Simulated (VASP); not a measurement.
Here is a VASP 6.6.1 calculation.

INCAR

```
SYSTEM = CaCu3C2
ALGO     = Normal         ! electronic algorithm
EDIFF    = 1E-6           ! SCF threshold, eV
EDIFFG   = -0.01          ! ionic threshold
ENCUT    = 600            ! plane-wave cutoff, eV
GGA      = PE             ! functional
IBRION   = 2              ! ionic algorithm
ISIF     = 3              ! what is computed and relaxed
ISMEAR   = 0              ! smearing method
LASPH    = .TRUE.         ! aspherical terms in the spheres
LCHARG   = .FALSE.        ! write CHGCAR
LREAL    = .FALSE.        ! projectors in reciprocal space
LWAVE    = .FALSE.        ! write WAVECAR
NELM     = 80             ! most SCF steps
NSW      = 100            ! ionic steps
PREC     = Accurate       ! precision mode
SIGMA    = 0.1            ! smearing width, eV
```

The input KPOINTS:

```
k-points
0
G
  14 14 4
  0 0 0
```

The input POSCAR:

```
CaCu3C2
1.0
    2.8793588640      0.0000000000      0.0000000000
    0.0000000000      2.8793588640      0.0000000000
    0.0000000000      0.0000000000      9.2505650422
Ca Cu C
1 3 2
Direct
    0.5000000000      0.5000000000      0.5000000000
    0.0000000000      0.0000000000      0.0000000000
    0.0000000000      0.0000000000      0.7446863317
    0.0000000000      0.0000000000      0.2553136683
    0.5000000000      0.5000000000      0.7944125335
    0.5000000000      0.5000000000      0.2055874665
```

Potentials or basis: VASP PAW PBE potentials, release 64 (Ca_sv, Cu, C).

The run is started by

```sh
$ cat potpaw_PBE.64/Ca_sv/POTCAR potpaw_PBE.64/Cu/POTCAR potpaw_PBE.64/C/POTCAR > POTCAR
$ mpirun -np 1 vasp_std > vasp.out
```

(1) Estimate the relaxed cell.

(2) Predict the space group after relaxing (to 0.1 Å).

(3) Estimate the relaxed volume.

Answers

(1) a = 2.873 Å, b = 2.873 Å, c = 9.271 Å, α = 90.00°, β = 90.00°, γ = 90.00°.

(2) P4/mmm (No. 123).

(3) 12.76 Å³/atom.

Run time: the PBE cell relaxation behind this (6 atoms in its input) needed 41 min of wall time on one MPI rank of Intel Xeon Platinum 8259CL (Skylake/Cascade Lake). The host was shared with other jobs, which can slow a run.
